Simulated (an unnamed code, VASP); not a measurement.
# One calculation of ZnO, two programs

```
CELL_PARAMETERS angstrom
3.36475 0.00000 0.00000
-1.68238 2.91396 0.00000
0.00000 0.00000 5.41939
ATOMIC_POSITIONS crystal
Zn 0.33333 0.66667 0.99765
Zn 0.66667 0.33333 0.49765
O 0.33333 0.66667 0.37735
O 0.66667 0.33333 0.87735
```

Change from the starting cell: hydrostatic strain +4.0%.

Alike in both runs: task single point; functional HSE06; k mesh 6 × 6 × 4; no spin polarisation.

```csv
,VASP,unnamed code
version,VASP 6.6.1,unnamed code
potentials or method,"VASP PAW PBE potentials, release 64 (Zn, O)","plane waves, PAW"
plane-wave cutoff (eV),520,420
occupations,"gaussian, width 0.01 eV",fixed
valence electrons in the cell,36,36
```

|  | VASP | unnamed code | unnamed code less VASP |
| --- | --- | --- | --- |
| gap on the k mesh at the Fermi level (eV) | 2.21 | 2.26 | +0.043 |
| pressure (GPa) | -11.4 | -12.2 | -0.80 |
| rms of the force components (eV/Å) | 0.003 | 0.003 | +0.0007 |

Atom by atom the forces differ by 0.001 eV/Å (rms over components). The unnamed code's warnings: stress exchange threshold loose, stress scf threshold loose.

Time and hardware:

- unnamed code: 39 s of wall time on 1 NVIDIA H100 GPU, with 2 threads of an AMD EPYC 7R13 (Zen 3).

Each run was timed once on a shared host, so it is rough. A time includes anything else that the run computed. The unnamed code was a development build.
